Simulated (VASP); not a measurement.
Write the native input for VASP 6.6.1 that does the following.

- Task: single point
- Functional: PBE
- Potentials or basis: VASP PAW PBE potentials, release 64 (Ce, Cl, N, H)
- Cutoff: 520 eV
- k mesh: 1 × 1 × 1
- Occupations: gaussian, width 0.01 eV
- Spin: collinear spin, ferromagnetic start
- Starting moments: [1.0, 0.0, 0.0, 0.0, 0.0, 0.0, 0.0, 0.0] μB
- Dipole correction: no
- Further INCAR settings: ALGO = Normal; EDIFF = 1e-06; NBANDS = 34

The structure of CeCl3NH3 (Ce(Cl)3(NH3)) lies in POSCAR:

```
CeH3NCl3
1.0
   12.2600000000      0.0000000000      0.0000000000
    0.0000000000     12.2600000000      0.0000000000
    0.0000000000      0.0000000000     12.2600000000
Ce Cl N H
1 3 1 3
Direct
    0.5396117500      0.4602618300      0.5396117500
    0.6328262600      0.6273556300      0.6328262600
    0.3725179400      0.3670473100      0.6328262600
    0.6328262600      0.3670473100      0.3725179400
    0.4168597100      0.5830138700      0.4168597100
    0.3670473100      0.6328262600      0.4614910300
    0.4614910300      0.6328262600      0.3670473100
    0.3670473100      0.5383825400      0.3670473100
```

These files were run (other wordings do the same):

INCAR

```
PREC     = Accurate       # precision mode
ENCUT    = 520            # plane-wave cutoff, eV
EDIFF    = 1E-6           # SCF threshold, eV
ISMEAR   = 0              # smearing method
SIGMA    = 0.01           # smearing width, eV
LREAL    = False          # projectors in reciprocal space
LASPH    = True           # aspherical terms in the spheres
NELM     = 150            # most SCF steps
ALGO     = Normal         # electronic algorithm
ISIF     = 2              # what is computed and relaxed
LWAVE    = False          # write WAVECAR
LCHARG   = False          # write CHGCAR
ISPIN    = 2              # spin polarisation
MAGMOM   = 1 0 0 0 0 0 0 0 # initial moments
LORBIT   = 11             # projections on sites
LMAXMIX  = 6              # l up to which the mixer works
GGA      = PE             # functional
NBANDS   = 34             # bands
```

KPOINTS

```
regular mesh
0
Gamma
  1 1 1
```

Potentials or basis: VASP PAW PBE potentials, release 64 (Ce, Cl, N, H).

Launch:

```bash
$ cat potpaw_PBE.64/Ce/POTCAR potpaw_PBE.64/Cl/POTCAR potpaw_PBE.64/N/POTCAR potpaw_PBE.64/H/POTCAR > POTCAR
$ mpirun -np 1 vasp_gam > vasp.out
```

Results of the run:

```
Largest force                                         : 0.240 eV/Å
Gap between the frontier levels                       : zero (filled and empty bands touch)
Net moment                                            : 1.00 μB per cell
Site moments                                          : Ce +0.99; Cl -0.01; N -0.00; H +0.00 μB
Valence electrons inside the program's atomic spheres : Ce 9.63; Cl 5.13; N 3.98; H 0.71
```

Caveat: the magnetic or orbital state may not be the lowest; spin-orbit coupling is left out, which moves the levels of the heavy elements; without U or exact exchange the f levels are misplaced, which can close gaps and shift moments and volumes.

Run time: 9.9 min on 1 thread of Intel(R) Xeon(R) Platinum 8259CL CPU @ 2.50GHz (Skylake/Cascade Lake), with other jobs on the host, peak memory 2.1 GiB.
